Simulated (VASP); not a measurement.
# C in VASP: notebook

C is run at these levels: BLYP+D3(BJ), PBEsol+D3(BJ), LDA; tasks: single point, relaxation of cell and atoms.

Everything below comes from runs of VASP 6.6.1. Logs are shortened: lines on timing, memory, paths and dates and some standing lists are left out, and cuts for length are marked.

### Step 1. The cell of the first run

Symmetry: Fmmm, No. 69, orthorhombic system. The conventional cell has a = 2.470 Å, b = 4.277 Å, c = 6.584 Å, α = 90.00°, β = 90.00°, γ = 90.00°. C (site symmetry m2m) has 3 C at 1.43 Å within 1.9 Å.

### Step 2. Single point, BLYP+D3(BJ)

Input file INCAR:

```
SYSTEM = C
AGGAC = 1.0 ; AGGAX = 1.0
ALDAC = 0.0 ; ALDAX = 1.0
ALGO = Normal ; EDIFF = 1E-6
ENCUT = 520 ; GGA = B5
ISIF = 2 ; ISMEAR = -1
IVDW = 12 ; LASPH = .True.
LCHARG = .True. ; LELF = .True.
LREAL = .False. ; LVHAR = .True.
LWAVE = .False. ; NBANDS = 16
NELM = 60 ; PREC = Accurate
SIGMA = 0.15 ; VDW_A1 = 0.4298
VDW_A2 = 4.2359 ; VDW_S6 = 1.0
VDW_S8 = 2.6996
```

Input file KPOINTS:

```
k-points
0
Gamma
  11 11 4
  0 0 0
```

Input file POSCAR:

```
C
1.0
    1.2351999259     -2.1386460708      0.0000000000
    1.2351999259      2.1386460708      0.0000000000
    0.0000000000      0.0000000000      6.5839285445
C
4
Direct
    0.0832675803      0.9167324197      0.7500000933
    0.5832675803      0.4167324197      0.2499999067
    0.9167324197      0.0832675803      0.2499999067
    0.4167324197      0.5832675803      0.7500000933
```

Potentials or basis: VASP PAW PBE potentials, release 64 (C).

Command:

```bash
$ cat potpaw_PBE.64/C/POTCAR > POTCAR
$ mpirun -np 1 vasp_std > vasp.out
```

OUTCAR:

```text
SYSTEM = C
   EDIFF = 1E-6
   ENCUT = 520
   GGA = B5
   ISIF = 2
   ISMEAR = -1
   IVDW = 12
   LASPH = .True.
   LREAL = .False.
   NELM = 60
   PREC = Accurate
 IVDW          = 12

 ion  position               nearest neighbor table
   1  0.083  0.917  0.750-   4 1.43   4 1.43   4 1.43
   2  0.583  0.417  0.250-   3 1.43   3 1.43   3 1.43
   3  0.917  0.083  0.250-   2 1.43   2 1.43   2 1.43
   4  0.417  0.583  0.750-   1 1.43   1 1.43   1 1.43

  LATTYP: Found a base centered orthorhombic cell.
 ALAT       =     2.4703998518
 B/A-ratio  =     1.7314169358
 C/A-ratio  =     2.6651266756

  Lattice vectors:

 A1 = (   1.2351999259,  -2.1386460708,   0.0000000000)
 A2 = (   1.2351999259,   2.1386460708,   0.0000000000)
 A3 = (   0.0000000000,   0.0000000000,   6.5839285445)

Analysis of symmetry for initial positions (statically):
=====================================================================
 Subroutine PRICEL returns following result:

  LATTYP: Found a face centered orthorhombic cell.
 ALAT       =     2.4703998518
 B/A-ratio  =     1.7314169358
 C/A-ratio  =     2.6651266756

  Lattice vectors:

 A1 = (   0.0000000000,  -2.1386460708,  -3.2919655008)
 A2 = (   1.2351999259,   0.0000000000,  -3.2919655008)
 A3 = (   1.2351999259,  -2.1386460708,  -0.0000024571)

   2 primitive cells build up your supercell.

 Routine SETGRP: Setting up the symmetry group for a
 base centered orthorhombic supercell.

 Subroutine GETGRP returns: Found  8 space group operations
 (whereof  4 operations were pure point group operations)
 out of a pool of  8 trial point group operations.

The static configuration has the point symmetry C_2h.
 The point group associated with its full space group is D_2h.

Analysis of symmetry for dynamics (positions and initial velocities):
=====================================================================
 Subroutine PRICEL returns following result:

  LATTYP: Found a face centered orthorhombic cell.
 ALAT       =     2.4703998518
 B/A-ratio  =     1.7314169358
 C/A-ratio  =     2.6651266756

  Lattice vectors:

 A1 = (   0.0000000000,  -2.1386460708,  -3.2919655008)
 A2 = (   1.2351999259,   0.0000000000,  -3.2919655008)
 A3 = (   1.2351999259,  -2.1386460708,  -0.0000024571)

   2 primitive cells build up your supercell.

 Routine SETGRP: Setting up the symmetry group for a
 base centered orthorhombic supercell.

 Subroutine GETGRP returns: Found  8 space group operations
 (whereof  4 operations were pure point group operations)
 out of a pool of  8 trial point group operations.

The dynamic configuration has the point symmetry C_2h.
 The point group associated with its full space group is D_2h.

 Subroutine INISYM returns: Found  8 space group operations
 (whereof  4 operations are pure point group operations),
 and found     2 'primitive' translations

----------------------------------------------------------------------------------------

                                     Primitive cell

  volume of cell :      17.3925

  direct lattice vectors                    reciprocal lattice vectors
     0.000000000 -2.138646071 -3.291965501    -0.404792921 -0.233792688 -0.151885002
     1.235199926  0.000000000 -3.291965501     0.404792619  0.233792862 -0.151885002
     1.235199926 -2.138646071 -0.000002457     0.404792921 -0.233792862  0.151885002

  length of vectors
     3.925664769  3.516071062  2.469721821     0.491513361  0.491513195  0.491513444

  position of ions in fractional coordinates (direct lattice)
     0.333267456  0.166732295  0.833267705
     0.666732171  0.833267331  0.166732669

  ion indices of the primitive-cell ions
   primitive index   ion index
                 1           1
                 2           4

----------------------------------------------------------------------------------------

 KPOINTS: k-points

Automatic generation of k-mesh.
 Grid dimensions read from file:
 generate k-points for:   11   11    4

 Generating k-lattice:

  Cartesian coordinates                     Fractional coordinates (reciprocal lattice)
     0.036799343 -0.021253889  0.000000000     0.090909091  0.000000000  0.000000000
     0.036799343  0.021253889  0.000000000     0.000000000  0.090909091  0.000000000
     0.000000000  0.000000000  0.037971250     0.000000000  0.000000000  0.250000000

  Length of vectors
     0.042496111  0.042496111  0.037971250

  Shift w.r.t. Gamma in fractional coordinates (k-lattice)
     0.000000000  0.000000000  0.000000000

 Subroutine IBZKPT returns following result:
 ===========================================

 Found    108 irreducible k-points:

 Following reciprocal coordinates:
            Coordinates               Weight
  0.000000  0.000000  0.000000      1.000000
  0.090909  0.000000  0.000000      4.000000
  0.181818  0.000000  0.000000      4.000000
  0.272727  0.000000  0.000000      4.000000
  0.363636 -0.000000  0.000000      4.000000
  0.454545  0.000000  0.000000      4.000000
[... 16 lines left out ...]
 -0.272727  0.181818  0.000000      4.000000
 -0.181818  0.181818  0.000000      2.000000
 [... further k-points ...]
   k-points           NKPTS =    108   k-points in BZ     NKDIM =    108   number of bands    NBANDS=     16
   number of dos      NEDOS =    301   number of ions     NIONS =      4
   total plane-waves  NPLWV =  16200
   dimension x,y,z NGX =    18 NGY =   18 NGZ =   50
   dimension x,y,z NGXF=    36 NGYF=   36 NGZF=  100
   ions per type =               4
   NGX,Y,Z   is equivalent  to a cutoff of  12.12, 12.12, 12.63 a.u.
   NGXF,Y,Z  is equivalent  to a cutoff of  24.23, 24.23, 25.25 a.u.
 SYSTEM =  C
   PREC   = accura    normal or accurate (medium, high low for compatibility)
   ISTART =      0    job   : 0-new  1-cont  2-samecut
   ICHARG =      2    charge: 1-file 2-atom 10-const
   ISPIN  =      1    spin polarized calculation?
   LNONCOLLINEAR =      F non collinear calculations
   LSORBIT =      F    spin-orbit coupling
   LASPH  =      T    aspherical Exc in radial PAW
   ENCUT  =  520.0 eV  38.22 Ry    6.18 a.u.   4.59  4.59 12.24*2*pi/ulx,y,z
   NELM   =     60;   NELMIN=  2; NELMDL= -5     # of ELM steps
   EDIFF  = 0.1E-05   stopping-criterion for ELM
   LREAL  =      F    real-space projection
   EDIFFG = 0.1E-04   stopping-criterion for IOM
   NSW    =      0    number of steps for IOM
   IBRION =     -1    ionic relax: 0-MD 1-quasi-New 2-CG
   NFREE  =      0    steps in history (QN), initial steepest desc. (CG)
   ISIF   =      2    stress and relaxation
   ISYM   =      2    0-nonsym 1-usesym 2-fastsym
   POTIM  = 0.5000    time-step for ionic-motion
   TEBEG  =    0.0;   TEEND  =   0.0 temperature during run
   PSTRESS=    0.0 pullay stress
   NELECT =      16.0000    total number of electrons
   NUPDOWN=      -1.0000    fix difference up-down
   EMIN   =  10.00;   EMAX   =-10.00  energy-range for DOS
   EFERMI =   0.00;   METHOD = LEGACY
   ISMEAR =    -1;   SIGMA  =   0.15  broadening in eV -4-tet -1-fermi 0-gaus
   EFERMI_NEDOS =   21; number of points for ismear=-14 and -15
   IALGO  =     38    algorithm
   IMIX   =      4    mixing-type and parameters
     AMIX     =   0.40;   BMIX     =  1.00
     AMIX_MAG =   1.60;   BMIX_MAG =  1.00
  volume/ion in A,a.u.               =       8.70        58.69
  Fermi-wavevector in a.u.,A,eV,Ry     =   1.263721  2.388086 21.728365  1.596990
  Thomas-Fermi vector in A             =   2.397063
   LORBIT       =      0    0 simple, 1 ext, 2 COOP (PROOUT), +10 PAW based schemes
   GGA     = B5    functional components
   LHFCALC =     F    Hartree Fock is set to
   AEXX    =    0.0000 exact exchange contribution
   IVDW    =    12    specifies the selected vdW correction
   LEPSILON=     F    determine dielectric tensor
   LRPA    =     F    only Hartree local field effects (RPA)
 non-spin polarized calculation
  energy-cutoff  :      520.00
  volume of cell :       34.78
 maximum number of plane-waves:       967
   NGX =  9   NGY =  9   NGZ = 25

 number of electron      15.9999993 magnetization

 Free energy of the ion-electron system (eV)
  ---------------------------------------------------
  ext. energy  EPLUGINS =         0.00000000
  ---------------------------------------------------
  free energy    TOTEN  =       -34.52924562 eV

  energy without entropy =      -34.52424897  energy(sigma->0) =      -34.52674730

 E-fermi :   5.3526     XC(G=0):  -9.9440

 val. band max:        5.2625810766   @ k =   0.3636   0.3636   0.0000
 cond. band min:       5.8047011652   @ k =   0.3636   0.2727   0.2500
 fundamental gap:      0.5421200886
 Fermi energy:         5.3526287167

 k-point     1 :       0.0000    0.0000    0.0000
  band No.  band energies     occupation
      1     -14.3377      2.00000
      2     -13.9891      2.00000
      3      -3.3101      2.00000
      4      -1.1456      2.00000
      5       2.0125      2.00000
      6       2.0432      2.00000
[... 8 lines left out ...]
     15      16.3981      0.00000
     16      16.5643      0.00000

 k-point     2 :       0.0909    0.0000    0.0000
  band No.  band energies     occupation
      1     -14.1424      2.00000
      2     -13.7980      2.00000
      3      -3.0722      2.00000
      4      -0.9252      2.00000
      5       1.2709      2.00000
      6       1.3185      2.00000
[... 8 lines left out ...]
     15      15.9628      0.00000
     16      16.4645      0.00000

 k-point     3 :       0.1818    0.0000    0.0000
  band No.  band energies     occupation
      1     -13.5594      2.00000
      2     -13.2274      2.00000
      3      -2.3643      2.00000
      4      -0.5800      2.00000
      5      -0.4942      2.00000
      6      -0.2743      2.00000
[... 8 lines left out ...]
     15      16.4487      0.00000
     16      16.9570      0.00000

 k-point     4 :       0.2727    0.0000    0.0000
  band No.  band energies     occupation
      1     -12.5976      2.00000
      2     -12.2861      2.00000
      3      -2.8909      2.00000
      4      -2.7614      2.00000
      5      -1.2086      2.00000
      6      -0.1197      2.00000
[... 8 lines left out ...]
     15      19.2685      0.00000
     16      19.2735      0.00000

 k-point     5 :       0.3636   -0.0000    0.0000
  band No.  band energies     occupation
      1     -11.2772      2.00000
      2     -10.9947      2.00000
      3      -5.2549      2.00000
      4      -5.0839      2.00000
      5      -0.8225      2.00000
      6      -0.8224      2.00000
[... 8 lines left out ...]
     15      19.7080      0.00000
     16      21.7962      0.00000

 k-point     6 :       0.4545    0.0000    0.0000
  band No.  band energies     occupation
      1      -9.6699      2.00000
      2      -9.4453      2.00000
      3      -7.3960      2.00000
      4      -7.2088      2.00000
      5      -1.1960      2.00000
      6      -1.1960      2.00000
[... 8 lines left out ...]
     15      19.5170      0.00000
     16      20.5239      0.00000
[... 267 lines left out ...]
 k-point    21 :      -0.4545    0.1818    0.0000
  band No.  band energies     occupation
      1     -10.7259      2.00000
      2     -10.4531      2.00000
      3      -4.9975      2.00000
      4      -4.8789      2.00000
      5      -2.7813      2.00000
      6      -2.7044      2.00000
[... 8 lines left out ...]
     15      17.9200      0.00000
     16      19.0698      0.00000

 k-point    22 :      -0.3636    0.1818    0.0000
  band No.  band energies     occupation
      1     -12.0282      2.00000
      2     -11.7272      2.00000
      3      -3.1153      2.00000
      4      -3.1145      2.00000
      5      -1.6876      2.00000
      6      -1.6812      2.00000
[... 8 lines left out ...]
     15      17.0015      0.00000
     16      17.5235      0.00000

 k-point    23 :      -0.2727    0.1818    0.0000
  band No.  band energies     occupation
      1     -12.9806      2.00000
      2     -12.6599      2.00000
      3      -1.7585      2.00000
      4      -1.6825      2.00000
      5      -1.6724      2.00000
      6      -0.2226      2.00000
[... 8 lines left out ...]
     15      16.9397      0.00000
     16      17.3182      0.00000

 k-point    24 :      -0.1818    0.1818    0.0000
  band No.  band energies     occupation
      1     -13.5591      2.00000
      2     -13.2266      2.00000
      3      -2.3677      2.00000
      4      -0.5654      2.00000
      5      -0.4894      2.00000
      6      -0.2685      2.00000
[... 8 lines left out ...]
     15      16.5127      0.00000
     16      16.9623      0.00000

 [... further k-points ...]

------------------------ aborting loop because EDIFF is reached ----------------------------------------

 Edisp (eV)   -1.21296

 E8    (eV) :    -0.7154

  FORCE on cell =-STRESS in cart. coord.  units (eV):
  Direction    XX          YY          ZZ          XY          YZ          ZX
  --------------------------------------------------------------------------------------
  -------------------------------------------------------------------------------------
  Total       0.12008     0.12058    -0.01719     0.00000     0.00000     0.00000
  in kB       5.53096     5.55384    -0.79157     0.00000     0.00000     0.00000
  external pressure =        3.43 kB  Pullay stress =        0.00 kB

 VOLUME and BASIS-vectors are now :
 -----------------------------------------------------------------------------
  energy-cutoff  :      520.00
  volume of cell :       34.78
      direct lattice vectors                 reciprocal lattice vectors
     1.235199926 -2.138646071  0.000000000     0.404792770 -0.233792775  0.000000000
     1.235199926  2.138646071  0.000000000     0.404792770  0.233792775  0.000000000
     0.000000000  0.000000000  6.583928544     0.000000000  0.000000000  0.151885002

 POSITION                                       TOTAL-FORCE (eV/Angst)
 -----------------------------------------------------------------------------------
      1.23520      1.78249      4.93795         0.000000      0.000311      0.000000
      1.23520     -0.35616      1.64598         0.000000      0.000311     -0.000000
      1.23520     -1.78249      1.64598         0.000000     -0.000311     -0.000000
      1.23520      0.35616      4.93795         0.000000     -0.000311     -0.000000
 -----------------------------------------------------------------------------------
    total drift:                                0.000000     -0.000026      0.001401

  FREE ENERGIE OF THE ION-ELECTRON SYSTEM (eV)
  ---------------------------------------------------
  free  energy   TOTEN  =       -35.7422090340 eV

  energy  without entropy=      -35.7372123847  energy(sigma->0) =      -35.73971071
```

It took 28 s on 1 thread of AMD EPYC 9R45 (Zen 5), shared host; peak memory 0.15 GiB.

Results:

```yaml
Free_energy: -35.7422 eV
Pressure: 0.3 GPa
Dispersion_energy_per_atom: -0.303 eV
```

Stress tensor (GPa, compression positive):
```
 0.55  0.00  0.00
 0.00  0.56  0.00
 0.00  0.00 -0.08
```

Caveat: the PAW data sets were made with another functional, which shifts forces and pressure a little.

[end of part 1 of 2]
